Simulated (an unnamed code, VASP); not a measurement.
## Al4O: VASP beside the unnamed code

```
Al O
1.0
     5.06964    0.00000    0.03435
     0.00000    2.91653    0.00000
    -2.29653    0.00000   10.00982
Al O
8 2
Direct
  0.63452 0.25000 0.10858
  0.14641 0.75000 0.11475
  0.85359 0.25000 0.88525
  0.36548 0.75000 0.89142
  0.66704 0.75000 0.61777
  0.13005 0.25000 0.67464
  0.86995 0.75000 0.32536
  0.33296 0.25000 0.38223
  0.58762 0.75000 0.41770
  0.41238 0.25000 0.58230
```

Change from the starting cell: the structure that the rattled cell fell into.

Alike in both runs: functional PBE; k mesh 8 × 14 × 4; occupations gaussian, width 0.1 eV; no spin polarisation.

The unnamed code relaxed the structure, and its values are those at the end. VASP's run is a single point on that final structure, the one shown.

|  | VASP | unnamed code |
| --- | --- | --- |
| version | VASP 6.6.1 | unnamed code |
| potentials or method | VASP PAW PBE potentials, release 64 (Al, O), cutoff 520 eV | scalar-relativistic, plane waves, PAW |
| valence electrons in the cell | 36 | 36 |

```csv
,VASP,unnamed code,unnamed code less VASP
gap on the k mesh at the Fermi level (eV),none,none,-
pressure (GPa),-0.1,0.0,+0.05
rms of the force components (eV/Å),0.004,0.001,-0.0033
```

A gap of «none» marks a metal or a gap that the smearing closes.

How long it took:

- unnamed code: 81 s of wall time on 1 thread of an AMD EPYC 9R45 (Zen 5), started by `dft run input.yaml --threads 1 --pin off --max-ram 2560MiB --backend cpu --events-out ev --progress --plain --runs-dir out`.

Each run was timed once on a shared host, so it is rough. The unnamed code's time covers its whole relaxation, of 9 steps. The unnamed code was a development build. These times show the scale of the cost.
